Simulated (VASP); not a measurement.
# BAs in VASP: relaxation of the atoms with PBE+D3(BJ)

Aim: the relaxation of the atoms of BAs with PBE+D3(BJ).

Program: VASP 6.6.1. These are calculated values, not measurements. Logs are shortened: lines on timing, memory, paths and dates and some standing lists are left out, and cuts for length are marked.

### Step 1. The cell of the first run

The cell holds a slab with vacuum, 4 atoms: a = 3.375 Å, b = 3.375 Å, c = 17.500 Å, α = 90.00°, β = 90.00°, γ = 120.00°.

### Step 2. Relaxation of the atoms, PBE+D3(BJ) (layers slid over each other)

INCAR reads:

```
SYSTEM = BAs
PREC = Accurate ; ENCUT = 450
EDIFF = 1E-7 ; ISMEAR = 0
SIGMA = 0.05 ; LREAL = .FALSE.
LASPH = .TRUE. ; NELM = 120
ALGO = Normal ; ISIF = 2
LWAVE = .FALSE. ; LCHARG = .FALSE.
LDIPOL = .TRUE. ; IDIPOL = 3
DIPOL = 0.5 0.5 0.366 ; GGA = PE
IVDW = 12 ; IBRION = 2
NSW = 40 ; EDIFFG = -0.003
GGA_COMPAT = .FALSE. ; NELMIN = 4
NELMDL = -8
```

KPOINTS reads:

```
regular mesh
0
G
  9 9 1
  0 0 0
```

POSCAR reads:

```
BAs
1.0
    3.3752581598      0.0000000000      0.0000000000
   -1.6876290799      2.9230593107      0.0000000000
    0.0000000000      0.0000000000     17.5000000000
B As
2 2
Selective dynamics
Direct
    0.3333333333      0.6666666667      0.2565502138  F F T
    0.3333333333      1.1666666667      0.4757031760  F F T
    0.6666666667      0.3333333333      0.2571428571  F F F
    0.0000000000      1.5000000000      0.4751147483  F F T
```

Potentials or basis: VASP PAW PBE potentials, release 64 (B, As).

Command:

```console
> cat potpaw_PBE.64/B/POTCAR potpaw_PBE.64/As/POTCAR > POTCAR
> mpirun -np 1 vasp_std > vasp.out
```

OUTCAR:

```text
SYSTEM = BAs
   PREC = Accurate
   ENCUT = 450
   EDIFF = 1E-7
   ISMEAR = 0
   LREAL = .FALSE.
   LASPH = .TRUE.
   NELM = 120
   ISIF = 2
   GGA = PE
   IVDW = 12
   IBRION = 2
   NSW = 40
   EDIFFG = -0.003
   NELMIN = 4
   NELMDL = -8
 IVDW          = 12

 ion  position               nearest neighbor table
   1  0.333  0.667  0.257-   3 1.95   3 1.95   3 1.95
   2  0.333  0.167  0.476-   4 1.95   4 1.95   4 1.95
   3  0.667  0.333  0.257-   1 1.95   1 1.95   1 1.95
   4  0.000  0.500  0.475-   2 1.95   2 1.95   2 1.95

  LATTYP: Found a hexagonal cell.
 ALAT       =     3.3752581598
 C/A-ratio  =     5.1847885914

  Lattice vectors:

 A1 = (   3.3752581598,   0.0000000000,   0.0000000000)
 A2 = (  -1.6876290799,   2.9230593107,   0.0000000000)
 A3 = (   0.0000000000,   0.0000000000,  17.5000000000)

Analysis of symmetry for initial positions (statically):
=====================================================================
 Subroutine PRICEL returns:
 Original cell was already a primitive cell.

 Routine SETGRP: Setting up the symmetry group for a
 hexagonal supercell.

 Subroutine GETGRP returns: Found  4 space group operations
 (whereof  2 operations were pure point group operations)
 out of a pool of 24 trial point group operations.

The static configuration has the point symmetry C_1h.
 The point group associated with its full space group is C_2h.

Analysis of symmetry for dynamics (positions and initial velocities):
=====================================================================
 Subroutine PRICEL returns:
 Original cell was already a primitive cell.

 Routine SETGRP: Setting up the symmetry group for a
 hexagonal supercell.

 Subroutine GETGRP returns: Found  4 space group operations
 (whereof  2 operations were pure point group operations)
 out of a pool of 24 trial point group operations.

The dynamic configuration has the point symmetry C_1h.
 The point group associated with its full space group is C_2h.

Analysis of constrained symmetry for selective dynamics:
=====================================================================
 Subroutine PRICEL returns:
 Original cell was already a primitive cell.

 Routine SETGRP: Setting up the symmetry group for a
 hexagonal supercell.

 Subroutine GETGRP returns: Found  2 space group operations
 (whereof  2 operations were pure point group operations)
 out of a pool of 24 trial point group operations.

The constrained configuration has the point symmetry C_1h.

 Subroutine INISYM returns: Found  2 space group operations
 (whereof  2 operations are pure point group operations),
 and found     1 'primitive' translations

----------------------------------------------------------------------------------------

                                     Primitive cell

  volume of cell :     172.6564

  direct lattice vectors                    reciprocal lattice vectors
     3.375258160  0.000000000  0.000000000     0.296273634  0.171053662  0.000000000
    -1.687629080  2.923059311  0.000000000     0.000000000  0.342107324  0.000000000
     0.000000000  0.000000000 17.500000000     0.000000000  0.000000000  0.057142857

  length of vectors
     3.375258160  3.375258160 17.500000000     0.342107324  0.342107324  0.057142857

  position of ions in fractional coordinates (direct lattice)
     0.333333333  0.666666667  0.256550214
     0.333333333  0.166666667  0.475703176
     0.666666667  0.333333333  0.257142857
     0.000000000  0.500000000  0.475114748

  ion indices of the primitive-cell ions
   primitive index   ion index
                 1           1
                 2           2
                 3           3
                 4           4

----------------------------------------------------------------------------------------

 KPOINTS: regular mesh

Automatic generation of k-mesh.
 Grid dimensions read from file:
[... 23 lines left out ...]
  0.111111  0.000000  0.000000      2.000000
  0.000000  0.111111  0.000000      4.000000
  0.222222  0.000000  0.000000      2.000000
  0.000000  0.222222  0.000000      4.000000
  0.333333 -0.000000  0.000000      2.000000
[... 16 lines left out ...]
 -0.222222 -0.444444  0.000000      4.000000
  0.444444  0.333333  0.000000      4.000000
   k-points           NKPTS =     25   k-points in BZ     NKDIM =     25   number of bands    NBANDS=     12
   number of dos      NEDOS =    301   number of ions     NIONS =      4
   total plane-waves  NPLWV =  72576
   dimension x,y,z NGX =    24 NGY =   24 NGZ =  126
   dimension x,y,z NGXF=    48 NGYF=   48 NGZF=  252
   ions per type =               2   2
   NGX,Y,Z   is equivalent  to a cutoff of  11.82, 11.82, 11.97 a.u.
   NGXF,Y,Z  is equivalent  to a cutoff of  23.64, 23.64, 23.94 a.u.
 SYSTEM =  BAs
   PREC   = accura    normal or accurate (medium, high low for compatibility)
   ISTART =      0    job   : 0-new  1-cont  2-samecut
   ICHARG =      2    charge: 1-file 2-atom 10-const
   ISPIN  =      1    spin polarized calculation?
   LNONCOLLINEAR =      F non collinear calculations
   LSORBIT =      F    spin-orbit coupling
   LASPH  =      T    aspherical Exc in radial PAW
   ENCUT  =  450.0 eV  33.07 Ry    5.75 a.u.   5.84  5.84 30.27*2*pi/ulx,y,z
   NELM   =    120;   NELMIN=  4; NELMDL= -8     # of ELM steps
   EDIFF  = 0.1E-06   stopping-criterion for ELM
   LREAL  =      F    real-space projection
   EDIFFG = -.3E-02   stopping-criterion for IOM
   NSW    =     40    number of steps for IOM
   IBRION =      2    ionic relax: 0-MD 1-quasi-New 2-CG
   NFREE  =      1    steps in history (QN), initial steepest desc. (CG)
   ISIF   =      2    stress and relaxation
   ISYM   =      2    0-nonsym 1-usesym 2-fastsym
   POTIM  = 0.5000    time-step for ionic-motion
   TEBEG  =    0.0;   TEEND  =   0.0 temperature during run
   PSTRESS=    0.0 pullay stress
   NELECT =      16.0000    total number of electrons
   NUPDOWN=      -1.0000    fix difference up-down
   EMIN   =  10.00;   EMAX   =-10.00  energy-range for DOS
   EFERMI =   0.00;   METHOD = LEGACY
   ISMEAR =     0;   SIGMA  =   0.05  broadening in eV -4-tet -1-fermi 0-gaus
   EFERMI_NEDOS =   21; number of points for ismear=-14 and -15
   IALGO  =     38    algorithm
   IMIX   =      4    mixing-type and parameters
     AMIX     =   0.40;   BMIX     =  1.00
     AMIX_MAG =   1.60;   BMIX_MAG =  1.00
  volume/ion in A,a.u.               =      43.16       291.29
  Fermi-wavevector in a.u.,A,eV,Ry     =   0.740833  1.399972  7.467343  0.548834
  Thomas-Fermi vector in A             =   1.835330
   LORBIT       =      0    0 simple, 1 ext, 2 COOP (PROOUT), +10 PAW based schemes
   GGA     = PE    functional components
   LHFCALC =     F    Hartree Fock is set to
   AEXX    =    0.0000 exact exchange contribution
   IVDW    =    12    specifies the selected vdW correction
   LEPSILON=     F    determine dielectric tensor
   LRPA    =     F    only Hartree local field effects (RPA)
 conjugate gradient relaxation of ions
 non-spin polarized calculation
 Gauss-broadening in eV      SIGMA  =   0.05
  energy-cutoff  :      450.00
  volume of cell :      172.66
 maximum number of plane-waves:      3768
   NGX = 11   NGY = 11   NGZ = 61

--------------------------------------- Ionic step        1  -------------------------------------------

 number of electron      15.9999999 magnetization

 Free energy of the ion-electron system (eV)
  ---------------------------------------------------
  ext. energy  EPLUGINS =         0.00000000
  ---------------------------------------------------
  free energy    TOTEN  =       -21.23561856 eV

  energy without entropy =      -21.23561856  energy(sigma->0) =      -21.23561856

------------------------ aborting loop because EDIFF is reached ----------------------------------------

 Edisp (eV)   -0.72239

 E8    (eV) :    -0.2954
[... 111 lines left out ...]
  FREE ENERGIE OF THE ION-ELECTRON SYSTEM (eV)
  ---------------------------------------------------
  free  energy   TOTEN  =       -21.9581102622 eV

  energy  without entropy=      -21.9581102622  energy(sigma->0) =      -21.95811026

[... ionic steps 4 to 9 ...]

--------------------------------------- Ionic step       10  -------------------------------------------

 number of electron      15.9999998 magnetization

------------------------ aborting loop because EDIFF is reached ----------------------------------------
[... 73 lines left out ...]
  FREE ENERGIE OF THE ION-ELECTRON SYSTEM (eV)
  ---------------------------------------------------
  free  energy   TOTEN  =       -21.9589106647 eV

  energy  without entropy=      -21.9589106647  energy(sigma->0) =      -21.95891066

 dipolmoment           0.000000      0.000000      0.000005 electrons x Angstroem

--------------------------------------- Ionic step       12  -------------------------------------------

 number of electron      15.9999999 magnetization

 dipolmoment           0.000000      0.000000     -0.000024 electrons x Angstroem

 Free energy of the ion-electron system (eV)
  ---------------------------------------------------
  ext. energy  EPLUGINS =         0.00000000
  ---------------------------------------------------
  free energy    TOTEN  =       -21.24574919 eV

  energy without entropy =      -21.24574919  energy(sigma->0) =      -21.24574919

 E-fermi :  -1.1704     XC(G=0):  -4.4004

 val. band max:       -1.4077287007   @ k =   0.3333   0.3333   0.0000
 cond. band min:      -0.7508359465   @ k =   0.3333   0.3333   0.0000
 fundamental gap:      0.6568927542
 Fermi energy:        -1.1703743246

 k-point     1 :       0.0000    0.0000    0.0000
  band No.  band energies     occupation
      1     -15.4764      2.00000
      2     -15.3358      2.00000
      3      -6.0224      2.00000
      4      -4.9745      2.00000
      5      -3.0750      2.00000
      6      -3.0695      2.00000
      7      -3.0620      2.00000
      8      -3.0524      2.00000
      9       2.0736      0.00000
     10       2.2777      0.00000
     11       2.3646      0.00000
     12       2.8781      0.00000
[... 331 lines left out ...]
 k-point    24 :       0.4444    0.3333    0.0000
  band No.  band energies     occupation
      1     -12.8411      2.00000
      2     -12.7415      2.00000
      3      -9.3911      2.00000
      4      -9.3020      2.00000
      5      -6.9751      2.00000
      6      -6.8954      2.00000
      7      -2.7336      2.00000
      8      -1.8429      2.00000
      9      -0.4739      0.00000
     10       0.2374      0.00000
     11       3.9213      0.00000
     12       3.9931      0.00000

 [... further k-points ...]

------------------------ aborting loop because EDIFF is reached ----------------------------------------

 vacuum level on the upper side and lower side of the slab       (xc-potential included)        -0.009        -0.008

 Edisp (eV)   -0.71316

 E8    (eV) :    -0.2912

  FORCE on cell =-STRESS in cart. coord.  units (eV):
  Direction    XX          YY          ZZ          XY          YZ          ZX
  --------------------------------------------------------------------------------------
  -------------------------------------------------------------------------------------
  Total       0.18635     0.08276    -0.02063     0.08972    -0.02932    -0.05079
  in kB       1.72929     0.76795    -0.19141     0.83254    -0.27209    -0.47127
  external pressure =        0.77 kB  Pullay stress =        0.00 kB
[... 19 lines left out ...]
  FREE ENERGIE OF THE ION-ELECTRON SYSTEM (eV)
  ---------------------------------------------------
  free  energy   TOTEN  =       -21.9589140551 eV

  energy  without entropy=      -21.9589140551  energy(sigma->0) =      -21.95891406

 reached required accuracy - stopping structural energy minimisation

 vacuum level on the upper side and lower side of the slab         3.373         3.374
```

Wall time 8.3 min (1 thread of Oxide Virtual Turin-like, shared host); peak memory 0.25 GiB.

Results:

```yaml
Free_energy: -21.9589 eV
Energy_gained_by_relaxing: 0.2 meV/atom
Ionic_steps: 12
Band_gap_on_the_k_mesh: 0.66 eV
Dispersion_energy_per_atom: -0.178 eV
```

The path:
```csv
step,energy change (eV),largest force on free atoms (eV/Å),pressure (GPa)
1,0.0000,0.0137,0.10
2,0.0000,0.0135,0.10
3,-0.0001,0.0127,0.09
4,-0.0002,0.0118,0.09
5,-0.0004,0.0102,0.09
6,-0.0004,0.0237,0.08
7,-0.0004,0.0146,0.08
8,-0.0006,0.0127,0.08
9,-0.0008,0.0066,0.08
10,-0.0009,0.0067,0.07
11,-0.0009,0.0041,0.08
12,-0.0009,0.0029,0.08
```

Final structure:
```
B As
1.0
     3.37526    0.00000    0.00000
    -1.68763    2.92306    0.00000
     0.00000    0.00000   17.50000
B As
2 2
Direct
  0.33333 0.66667 0.25643
  0.33333 0.16667 0.47964
  0.66667 0.33333 0.25714
  0.00000 0.50000 0.47904
```

Levels at points of the mesh, in eV from the valence-band top:
| k point | band 6 | band 7 | band 8 | band 9 | band 10 | band 11 |
| --- | --- | --- | --- | --- | --- | --- |
| (0.00, 0.00, 0.00) | -1.66 | -1.65 | -1.64 | 3.48 | 3.69 | 3.77 |

Caveat: the cell differs from its parent crystal (layers slid over each other); semilocal functionals underestimate gaps, and a narrow one can read as zero.
